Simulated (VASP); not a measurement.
A run of VASP 6.6.1 is set up as follows.

INCAR

```
PREC = Accurate
ENCUT = 520
EDIFF = 1E-8
ISMEAR = 1
SIGMA = 0.15
LREAL = F
LASPH = T
NELM = 150
ALGO = Normal
ISIF = 2
LWAVE = F
LCHARG = F
MAGMOM = 0 0 0 0 0 0 0 0 0 0 0 0 0 0 0
LORBIT = 11
LSORBIT = T
GGA_COMPAT = F
LORBMOM = T
GGA = PE
LEFG = T
NBANDS = 59
```

Contents of KPOINTS:

```
Automatic mesh
0
Gamma
  5 5 5
```

Contents of POSCAR:

```
CsPbBr3
1.0
    5.9486308200      0.0000000000      0.0000000000
    0.0000000000      5.9486308200      0.0000000000
    0.0000000000      0.0000000000      5.9486308200
Cs Pb Br
1 1 3
Direct
    0.0000000000      0.0000000000      0.0000000000
    0.5000000000      0.5000000000      0.5000000000
    0.5000000000      0.5000000000      0.0000000000
    0.5000000000      0.0000000000      0.5000000000
    0.0000000000      0.5000000000      0.5000000000
```

Potentials or basis: VASP PAW PBE potentials, release 64 (Cs_sv, Pb_d, Br).

The run is started by

```bash
$ cat potpaw_PBE.64/Cs_sv/POTCAR potpaw_PBE.64/Pb_d/POTCAR potpaw_PBE.64/Br/POTCAR > POTCAR
$ mpirun -np 1 vasp_ncl > vasp.out
```

Problem. Estimate the net moment.

Solution. 0.00 μB per cell.

Problem. Predict the pressure.

Solution. 0.4 GPa.

Electric field gradients, principal values (V/Å²):
| atom | least | middle | greatest (by size) |
| --- | --- | --- | --- |
| 1 Cs | 0.000 | 0.000 | 0.000 |
| 2 Pb | 0.000 | 0.000 | 0.000 |
| 3 Br | -107.459 | -107.459 | 214.919 |
| 4 Br | -107.459 | -107.459 | 214.919 |
| 5 Br | -107.459 | -107.459 | 214.919 |

Caveat: without QUAD_EFG the Cq values of the log hold for a quadrupole moment of 1 mb, not for the nuclei.

Time and hardware: the VASP run behind this (5 atoms in its input) took 4.7 min (wall time) on one MPI rank of Intel Xeon 6975P-C (Granite Rapids). The host was shared with other jobs.
